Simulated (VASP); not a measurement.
## SnS2: single point with PBE+D3(BJ)

The system is SnS2, a slab with vacuum.

```
S Sn
1.0
     3.66500    0.00000    0.00000
    -1.83250    3.17398    0.00000
     0.00000    0.00000   31.91554
S Sn
2 1
Direct
  0.00000 0.00000 0.45109
  0.66667 0.33333 0.54894
  0.33333 0.66667 0.50001
```

```yaml
Program: VASP 6.6.1
Task: single point
Functional: PBE
Dispersion: D3(BJ)
Potentials_or_basis: VASP PAW PBE potentials, release 64 (S, Sn_d)
Cutoff: 400 eV
k_mesh: 9 × 9 × 1
Occupations: gaussian, width 0.02 eV
Spin: no spin polarisation
```

| Property | Result |
| --- | --- |
| Largest force | 0.798 eV/Å |
| Band gap on the k mesh | 1.36 eV, indirect (least direct gap 1.67 eV) |
| Dispersion energy per atom | -0.228 eV |

Forces on the atoms (eV/Å):
```
S    0.000  0.000  0.798
S    0.000  0.000 -0.798
Sn   0.000  0.000  0.000
```

Levels at points of the mesh, in eV from the valence-band top:
| k point | band 11 | band 12 | band 13 | band 14 | band 15 | band 16 |
| --- | --- | --- | --- | --- | --- | --- |
| (0.00, 0.00, 0.00) | -0.38 | -0.05 | -0.05 | 2.21 | 3.90 | 5.44 |

It took 54 s on 1 thread of Intel(R) Xeon(R) 6975P-C (Granite Rapids), on a shared host, peak memory 0.36 GiB.

Caveat: spin-orbit coupling is left out, which moves the levels of the heavy elements.
